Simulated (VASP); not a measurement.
# Co3Si4Ni (R3) in VASP: single point with LDA

Aim: the single point of Co3Si4Ni with LDA.

Program: VASP 6.6.1. These are calculated values, not measurements. Logs are shortened: lines on timing, memory, paths and dates and some standing lists are left out, and cuts for length are marked.

### 1 The cell of the first run

It takes space group R3 (No. 146, trigonal). Conventional cell: a = 6.279 Å, b = 6.279 Å, c = 7.728 Å, α = 90.00°, β = 90.00°, γ = 120.00°. Co (site symmetry 1) has 7 Si at 2.32 to 2.44 Å and 2 Ni at 2.71 to 2.74 Å and 4 Co at 2.73 to 2.76 Å within 3.1 Å. Within 3.1 Å of Si (site symmetry 1) lie 5 Co at 2.32 to 2.44 Å and 2 Ni at 2.35 to 2.44 Å and 6 Si at 2.72 to 2.77 Å. Within 3.1 Å of Si (site symmetry 3) lie 6 Co at 2.36 to 2.43 Å and 1 Ni at 2.36 Å and 6 Si at 2.72 to 2.77 Å. Ni (site symmetry 3) has 7 Si at 2.35 to 2.44 Å and 6 Co at 2.71 to 2.74 Å within 3.1 Å.

### 2 Single point, LDA

POSCAR reads:

```
Co3Si4Ni
1.0
    3.1394939620      1.8125876841      2.5759773632
   -3.1394939620      1.8125876841      2.5759773632
    0.0000000000     -3.6251753681      2.5759773633
Co Si Ni
3 4 1
Direct
    0.6437596003      0.1495380955      0.8555232334
    0.8555232334      0.6437596003      0.1495380955
    0.1495380955      0.8555232334      0.6437596003
    0.3445623067      0.8425564199      0.1524003696
    0.6587213740      0.6587213740      0.6587213740
    0.1524003696      0.3445623067      0.8425564199
    0.8425564199      0.1524003696      0.3445623067
    0.3529386007      0.3529386007      0.3529386007
```

INCAR.step1 reads:

```
SYSTEM = Co3Si4Ni
PREC = Accurate
ENCUT = 520
EDIFF = 1E-7
ISMEAR = 0
SIGMA = 0.1
LREAL = .FALSE.
LASPH = .TRUE.
NELM = 100
ALGO = Fast
ISIF = 2
LWAVE = .FALSE.
LCHARG = .TRUE.
LMAXMIX = 4
NBANDS = 36
```

KPOINTS.step1 reads:

```
regular mesh
0
G
  12 12 12
  0 0 0
```

INCAR.step2 reads:

```
SYSTEM = Co3Si4Ni
PREC = Accurate
ENCUT = 520
EDIFF = 1E-7
ISMEAR = -5
SIGMA = 0.1
LREAL = .FALSE.
LASPH = .TRUE.
NELM = 100
ALGO = Fast
ISIF = 2
LWAVE = .FALSE.
LCHARG = .FALSE.
LMAXMIX = 4
LORBIT = 10
NBANDS = 36
NEDOS = 2001
ICHARG = 11
```

KPOINTS.step2 reads:

```
regular mesh
0
G
  18 18 18
  0 0 0
```

Potentials or basis: VASP PAW LDA potentials, release 64 (Co, Si, Ni).

Started as:

```sh
> cat potpaw_LDA.64/Co/POTCAR potpaw_LDA.64/Si/POTCAR potpaw_LDA.64/Ni/POTCAR > POTCAR
> cp INCAR.step1 INCAR
> cp KPOINTS.step1 KPOINTS
> mpirun -np 1 vasp_std > vasp.out
> cp INCAR.step2 INCAR
> cp KPOINTS.step2 KPOINTS
> mpirun -np 1 vasp_std > vasp.out
```

OUTCAR:

```text
SYSTEM = Co3Si4Ni
   PREC = Accurate
   ENCUT = 520
   EDIFF = 1E-7
   ISMEAR = -5
   LREAL = .FALSE.
   LASPH = .TRUE.
   NELM = 100
   ISIF = 2
   LORBIT = 10
   ICHARG = 11

 ion  position               nearest neighbor table
   1  0.644  0.150  0.856-   4 2.32   6 2.35   7 2.35   5 2.36   6 2.43   5 2.43   7 2.44   8 2.71
                             3 2.73   2 2.73   8 2.74   2 2.76   3 2.76
   2  0.856  0.644  0.150-   6 2.32   7 2.35   4 2.35   5 2.36   7 2.43   5 2.43   4 2.44   8 2.71
                             1 2.73   3 2.73   8 2.74   3 2.76   1 2.76
   3  0.150  0.856  0.644-   7 2.32   4 2.35   6 2.35   5 2.36   4 2.43   5 2.43   6 2.44   8 2.71
                             1 2.73   2 2.73   8 2.74   2 2.76   1 2.76
   4  0.345  0.843  0.152-   1 2.32   3 2.35   2 2.35   8 2.35   3 2.43   2 2.44   8 2.44   5 2.72
                             7 2.75   6 2.75   6 2.75   7 2.75   5 2.77
   5  0.659  0.659  0.659-   3 2.36   2 2.36   1 2.36   8 2.36   1 2.43   2 2.43   3 2.43   7 2.72
                             4 2.72   6 2.72   6 2.77   4 2.77   7 2.77
   6  0.152  0.345  0.843-   2 2.32   1 2.35   3 2.35   8 2.35   1 2.43   3 2.44   8 2.44   5 2.72
                             4 2.75   7 2.75   7 2.75   4 2.75   5 2.77
   7  0.843  0.152  0.345-   3 2.32   2 2.35   1 2.35   8 2.35   2 2.43   1 2.44   8 2.44   5 2.72
                             4 2.75   6 2.75   6 2.75   4 2.75   5 2.77
   8  0.353  0.353  0.353-   6 2.35   4 2.35   7 2.35   5 2.36   7 2.44   4 2.44   6 2.44   3 2.71
                             1 2.71   2 2.71   2 2.74   1 2.74   3 2.74

  LATTYP: Found a trigonal (rhomboedric) cell.
 ALAT       =     4.4471964006
 COS(alpha) =     0.0032719488

  Lattice vectors:

 A1 = (   3.1394939620,   1.8125876841,   2.5759773632)
 A2 = (  -3.1394939620,   1.8125876841,   2.5759773632)
 A3 = (   0.0000000000,  -3.6251753681,   2.5759773633)

Analysis of symmetry for initial positions (statically):
=====================================================================
 Subroutine PRICEL returns:
 Original cell was already a primitive cell.

 Routine SETGRP: Setting up the symmetry group for a
 trigonal (rhombohedral) supercell.

 Subroutine GETGRP returns: Found  3 space group operations
 (whereof  3 operations were pure point group operations)
 out of a pool of 12 trial point group operations.

The static configuration has the point symmetry C_3 .

Analysis of symmetry for dynamics (positions and initial velocities):
=====================================================================
 Subroutine PRICEL returns:
 Original cell was already a primitive cell.

 Routine SETGRP: Setting up the symmetry group for a
 trigonal (rhombohedral) supercell.

 Subroutine GETGRP returns: Found  3 space group operations
 (whereof  3 operations were pure point group operations)
 out of a pool of 12 trial point group operations.

The dynamic configuration has the point symmetry C_3 .

 Subroutine INISYM returns: Found  3 space group operations
 (whereof  3 operations are pure point group operations),
 and found     1 'primitive' translations

----------------------------------------------------------------------------------------

                                     Primitive cell

  volume of cell :      87.9533

  direct lattice vectors                    reciprocal lattice vectors
     3.139493962  1.812587684  2.575977363     0.159261335  0.091949575  0.129400723
    -3.139493962  1.812587684  2.575977363    -0.159261335  0.091949575  0.129400723
     0.000000000 -3.625175368  2.575977363     0.000000000 -0.183899149  0.129400723

  length of vectors
     4.447196401  4.447196401  4.447196401     0.224863168  0.224863168  0.224863168

  position of ions in fractional coordinates (direct lattice)
     0.643759600  0.149538095  0.855523233
     0.855523233  0.643759600  0.149538095
     0.149538095  0.855523233  0.643759600
     0.344562307  0.842556420  0.152400370
     0.658721374  0.658721374  0.658721374
     0.152400370  0.344562307  0.842556420
     0.842556420  0.152400370  0.344562307
     0.352938601  0.352938601  0.352938601

  ion indices of the primitive-cell ions
   primitive index   ion index
                 1           1
                 2           2
                 3           3
                 4           4
                 5           5
                 6           6
                 7           7
                 8           8

----------------------------------------------------------------------------------------

 KPOINTS: regular mesh

[... 24 lines left out ...]
 Following reciprocal coordinates:
            Coordinates               Weight
  0.000000  0.000000  0.000000      1.000000
  0.055556  0.000000  0.000000      6.000000
  0.111111  0.000000  0.000000      6.000000
  0.166667  0.000000 -0.000000      6.000000
  0.222222  0.000000 -0.000000      6.000000
  0.277778  0.000000  0.000000      6.000000
[... 16 lines left out ...]
 -0.388889  0.000000 -0.055556      6.000000
  0.444444  0.055556 -0.000000      6.000000
 [... further k-points ...]
   k-points           NKPTS =    980   k-points in BZ     NKDIM =    980   number of bands    NBANDS=     36
   number of dos      NEDOS =   2001   number of ions     NIONS =      8
   total plane-waves  NPLWV =  46656
   dimension x,y,z NGX =    36 NGY =   36 NGZ =   36
   dimension x,y,z NGXF=    72 NGYF=   72 NGZF=   72
   ions per type =               3   4   1
   NGX,Y,Z   is equivalent  to a cutoff of  13.46, 13.46, 13.46 a.u.
   NGXF,Y,Z  is equivalent  to a cutoff of  26.92, 26.92, 26.92 a.u.
 SYSTEM =  Co3Si4Ni
   PREC   = accura    normal or accurate (medium, high low for compatibility)
   ISTART =      0    job   : 0-new  1-cont  2-samecut
   ICHARG =     11    charge: 1-file 2-atom 10-const
   ISPIN  =      1    spin polarized calculation?
   LNONCOLLINEAR =      F non collinear calculations
   LSORBIT =      F    spin-orbit coupling
   LASPH  =      T    aspherical Exc in radial PAW
   ENCUT  =  520.0 eV  38.22 Ry    6.18 a.u.   8.27  8.27  8.27*2*pi/ulx,y,z
   NELM   =    100;   NELMIN=  2; NELMDL=  0     # of ELM steps
   EDIFF  = 0.1E-06   stopping-criterion for ELM
   LREAL  =      F    real-space projection
   EDIFFG = 0.1E-05   stopping-criterion for IOM
   NSW    =      0    number of steps for IOM
   IBRION =     -1    ionic relax: 0-MD 1-quasi-New 2-CG
   NFREE  =      0    steps in history (QN), initial steepest desc. (CG)
   ISIF   =      2    stress and relaxation
   ISYM   =      2    0-nonsym 1-usesym 2-fastsym
   POTIM  = 0.5000    time-step for ionic-motion
   TEBEG  =    0.0;   TEEND  =   0.0 temperature during run
   PSTRESS=    0.0 pullay stress
   NELECT =      53.0000    total number of electrons
   NUPDOWN=      -1.0000    fix difference up-down
   EMIN   =  10.00;   EMAX   =-10.00  energy-range for DOS
   EFERMI =   0.00;   METHOD = LEGACY
   ISMEAR =    -5;   SIGMA  =   0.10  broadening in eV -4-tet -1-fermi 0-gaus
   EFERMI_NEDOS =   21; number of points for ismear=-14 and -15
   IALGO  =     68    algorithm
   IMIX   =      4    mixing-type and parameters
     AMIX     =   0.40;   BMIX     =  1.00
     AMIX_MAG =   1.60;   BMIX_MAG =  1.00
  volume/ion in A,a.u.               =      10.99        74.19
  Fermi-wavevector in a.u.,A,eV,Ry     =   1.382768  2.613053 26.015001  1.912049
  Thomas-Fermi vector in A             =   2.507429
   LORBIT       =     10    0 simple, 1 ext, 2 COOP (PROOUT), +10 PAW based schemes
   GGA     = CA    functional components
   LHFCALC =     F    Hartree Fock is set to
   AEXX    =    0.0000 exact exchange contribution
   IVDW    =     0    specifies the selected vdW correction
   LEPSILON=     F    determine dielectric tensor
   LRPA    =     F    only Hartree local field effects (RPA)
 non-spin polarized calculation
 RMM-DIIS sequential band-by-band and
 Fermi weights with tetrahedron method with Bloechl corrections
  energy-cutoff  :      520.00
  volume of cell :       87.95
 maximum number of plane-waves:      2393
 NGX is ok and might be reduce to    36

 number of electron      53.0000017 magnetization

 Free energy of the ion-electron system (eV)
  ---------------------------------------------------
  ext. energy  EPLUGINS =         0.00000000
  ---------------------------------------------------
  free energy    TOTEN  =       -60.49211131 eV

  energy without entropy =      -60.49211131  energy(sigma->0) =      -60.49211131

 E-fermi :  12.1558     XC(G=0): -12.9879

 val. band max:       12.1583906889   @ k =  -0.3889   0.5000   0.1111
 cond. band min:      12.1391542146   @ k =  -0.4444   0.4444   0.1667
 fundamental gap:     -0.0192364744
 Fermi energy:        12.1558458976

 k-point     1 :       0.0000    0.0000    0.0000
  band No.  band energies     occupation
      1      -1.8095      2.00000
      2       3.6343      2.00000
      3       3.6343      2.00000
      4       3.6579      2.00000
      5       6.2404      2.00000
      6       6.3023      2.00000
[... 925 lines left out ...]
     35      16.3109      0.00000
     36      16.9471      0.00000

 [... further k-points ...]

------------------------ aborting loop because EDIFF is reached ----------------------------------------

  FORCE on cell =-STRESS in cart. coord.  units (eV):
  Direction    XX          YY          ZZ          XY          YZ          ZX
  --------------------------------------------------------------------------------------
  -------------------------------------------------------------------------------------
  Total       -6.4493038     -6.4493038     -6.4329689      0.0000000      0.0000000      0.0000000
  in kB     -117.4820310   -117.4820310   -117.1844715      0.0000001      0.0000000      0.0000000
  external PRESSURE =    -117.3828445 kB  Pullay stress =       0.0000000 kB

 VOLUME and BASIS-vectors are now :
 -----------------------------------------------------------------------------
  energy-cutoff  :      520.00
  volume of cell :       87.95
      direct lattice vectors                 reciprocal lattice vectors
     3.139493962  1.812587684  2.575977363     0.159261335  0.091949575  0.129400723
    -3.139493962  1.812587684  2.575977363    -0.159261335  0.091949575  0.129400723
     0.000000000 -3.625175368  2.575977363     0.000000000 -0.183899149  0.129400723

 POSITION                                       TOTAL-FORCE (eV/Angst)
 -----------------------------------------------------------------------------------
      1.55161     -1.66350      4.24733        -0.007455     -0.061159     -0.017954
      0.66483      2.17548      4.24733         0.056693      0.024123     -0.017954
     -2.21644     -0.51198      4.24733        -0.049238      0.037036     -0.017954
     -1.56345      1.59928      3.45057         0.000896     -0.061292     -0.028503
      0.00000      0.00000      5.09055         0.000000      0.000000      0.088825
     -0.60329     -2.15363      3.45057         0.052633      0.031422     -0.028503
      2.16674      0.55435      3.45057        -0.053528      0.029870     -0.028503
      0.00000      0.00000      2.72749         0.000000      0.000000      0.050547
 -----------------------------------------------------------------------------------
    total drift:                                0.000000     -0.000000     -0.000159

  FREE ENERGIE OF THE ION-ELECTRON SYSTEM (eV)
  ---------------------------------------------------
  free  energy   TOTEN  =       -60.4921113057 eV

  energy  without entropy=      -60.4921113057  energy(sigma->0) =      -60.49211131

 total charge

# of ion       s       p       d       tot
------------------------------------------
    1        0.433   0.602   7.589   8.624
    2        0.433   0.602   7.589   8.624
    3        0.433   0.602   7.589   8.624
    4        0.734   0.879   0.000   1.613
    5        0.728   0.881   0.000   1.608
    6        0.734   0.879   0.000   1.613
    7        0.734   0.879   0.000   1.613
    8        0.476   0.645   8.520   9.640
--------------------------------------------------
tot          4.703   5.968  31.288  41.958
```

Wall time 61 min (1 thread of Oxide Virtual Turin-like, shared host); peak memory 2.3 GiB.

Results:

- Valence electrons inside the program's atomic spheres: Co 8.62; Si 1.61; Ni 9.64

Caveat: the run has no spin polarisation; tetrahedron occupations give inexact forces and stress in metals. Spin polarisation is off, so any magnetic state and its effect on volume and gap are missing.
